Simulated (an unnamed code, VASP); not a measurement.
## GaAs in VASP and in the unnamed code

```
CELL_PARAMETERS angstrom
2.69904 0.00000 0.00000
0.00000 5.44935 0.00000
0.00000 0.00000 2.53855
ATOMIC_POSITIONS crystal
Ga 0.00000 0.50000 0.82477
As 0.00000 0.00000 0.82523
```

Change from the starting cell: strain -0.0750 x Voigt [0, 0, 1, 0, 0, 0], atoms carried along.

Alike in both runs: task single point; functional PBE; k mesh 22 × 12 × 22; occupations gaussian, width 0.15 eV; no spin polarisation.

```csv
,VASP,unnamed code
version,VASP 6.6.1,unnamed code
potentials or method,"VASP PAW PBE potentials, release 64 (Ga_d, As), cutoff 520 eV","scalar-relativistic, plane waves, PAW"
valence electrons in the cell,18,28
```

VASP gave:

```
gap on the k mesh at the Fermi level (eV)                     : none
pressure (GPa)                                                : 7.0
traceless stress, the component that is largest in VASP (GPa) : 7.79
```

Estimate the unnamed code's values.

gap on the k mesh at the Fermi level (eV): none; pressure (GPa): 6.8; traceless stress, the component that is largest in VASP (GPa): 7.69.

A gap of «none» marks a metal or a gap that the smearing closes. The functional is the same, so the differences come from potentials, cutoffs and numerics. VASP's potentials hold 18 valence electrons a cell and the unnamed code's 28, so a difference there can come from the potentials and not from the codes.

Cost of the runs:

|  | VASP | unnamed code |
| --- | --- | --- |
| wall time | not given | 25 s |
| run on | 1 core | 1 thread |
| processor | AMD EPYC 9R45 (Zen 5) | AMD EPYC 9R45 (Zen 5) |
| launch command | `mpirun -np 1 vasp_std > vasp.out` | `dft run input.yaml --threads 1 --pin off --max-ram 2560MiB --backend cpu --events-out ev --progress --plain --runs-dir out` |

Each time is that of a single run on a host shared with other jobs, which can slow it. A run may also have computed things that aren't shown. The unnamed code was a development build.
